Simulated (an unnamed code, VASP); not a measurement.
# Sn: VASP beside the unnamed code

```
CELL_PARAMETERS angstrom
-2.89942 2.90080 1.55817
2.90080 -2.89942 1.55817
2.89858 2.89858 -1.55564
ATOMIC_POSITIONS crystal
Sn 0.00002 0.99998 0.00000
Sn 0.74998 0.25002 0.50000
```

Alike in both runs: task single point; functional LDA; k mesh 11 × 11 × 8; occupations fermi-dirac, width 0.01 eV; no spin polarisation.

|  | VASP | unnamed code |
| --- | --- | --- |
| version | VASP 6.6.1 | unnamed code |
| potentials or method | VASP PAW LDA potentials, release 64 (Sn_d), cutoff 520 eV | plane waves (420 eV) with PAW, scalar-relativistic |
| valence electrons in the cell | 28 | 28 |

```tsv
	VASP	unnamed code	unnamed code less VASP
pressure (GPa)	0.0	0.0	-0.04
traceless stress, the component that is largest in VASP (GPa)	-0.10	-0.11	-0.011
```

LDA's correlation is that of Perdew and Zunger in VASP and of Perdew and Wang (1992) in the unnamed code.

How long it took:

|  | VASP | unnamed code |
| --- | --- | --- |
| wall time | not given | 5.3 s |
| run on | 1 core | 2 threads |
| processor | Intel Xeon 6975P-C (Granite Rapids) | Intel Xeon 6975P-C (Granite Rapids) |
| launch command | `mpirun -np 1 vasp_std > vasp.out` | `dft run input.yaml --threads 2 --pin off --max-ram 5120MiB --backend cpu --events-out ev --progress --plain --runs-dir out` |

Each time is that of a single run on a host shared with other jobs, which can slow it. A time includes anything else that the run computed. The unnamed code was a development build. These times show the scale of the cost.
